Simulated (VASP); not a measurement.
## AlAs5: relaxation of cell and atoms with PBE

AlAs5:

```
Al As
1.0
     0.00000    4.02793    4.02793
     4.02793    0.00000    4.02793
     4.02793    4.02793    0.00000
Al As
1 5
Cartesian
  0.0000 0.0000 0.0000
  5.0349 5.0349 3.0209
  5.0349 3.0209 5.0349
  3.0209 5.0349 5.0349
  3.0209 3.0209 3.0209
  6.0419 6.0419 6.0419
```

The cell was generated, and may not be a known phase.

```
Program                : VASP 6.6.1
Task                   : relaxation of cell and atoms
Functional             : PBE
Potentials or basis    : VASP PAW PBE potentials, release 64 (Al, As)
Cutoff                 : 500 eV
k mesh                 : 4 × 4 × 4
Occupations            : gaussian, width 0.1 eV
Spin                   : no spin polarisation
Dipole correction      : no
Further INCAR settings : ALGO = Normal; EDIFF = 1e-07; IBRION = 2; EDIFFG = -0.04; NSW = 90; ISIF = 3
```

```yaml
Relaxed_volume: 20.00 Å³/atom
Relaxed_cell: a = 5.536 Å, b = 5.536 Å, c = 5.536 Å, α = 60.00°, β = 60.00°, γ = 60.00°
Space_group_after_relaxing_to_0.1_Å: F-43m (No. 216)
Energy_gained_by_relaxing: 31.6 meV/atom
Ionic_steps: 5
Pressure_after_relaxing: -0.1 GPa
Band_gap_on_the_k_mesh: zero (bands 14 and 15 overlap by 1.74 eV)
```

The path:
```
step  energy change (eV)  largest force (eV/Å)  pressure (GPa)  volume (Å³)
   1              0.0000                0.1204           -5.09       130.70
   2             -0.1835                0.0439            1.10       118.05
   3             -0.1893                0.0659            0.03       119.76
   4             -0.1892                0.0684           -0.09       119.98
   5             -0.1899                0.0394           -0.09       119.99
```

Final structure:
```xyz
6
Lattice="0.0000 3.9148 3.9148 3.9148 0.0000 3.9148 3.9148 3.9148 0.0000" Properties=species:S:1:pos:R:3 pbc="T T T"
Al    3.9148    7.8295    3.9148
As    4.8889    4.8889    2.9406
As    4.8889    2.9406    4.8889
As    2.9406    4.8889    4.8889
As    2.9406    2.9406    2.9406
As    5.8722    5.8722    5.8722
```

Levels at points of the mesh, in eV from the Fermi level:
```csv
k point,band 10,band 11,band 12,band 13,band 14,band 15,band 16,band 17,band 18
"(0.00, 0.00, 0.00)",-3.01,-3.01,-2.81,-1.64,-1.64,-1.64,3.55,3.55,3.55
"(0.50, 0.00, 0.00)",-1.93,-1.93,-1.48,-1.25,-1.25,0.36,0.82,1.75,1.75
"(0.50, 0.50, 0.00)",-2.10,-1.03,-1.03,-0.79,-0.68,-0.35,0.09,1.08,1.28
```

It took 110 s on 1 thread of Intel Xeon 8481C, on a shared host, peak memory 0.27 GiB.
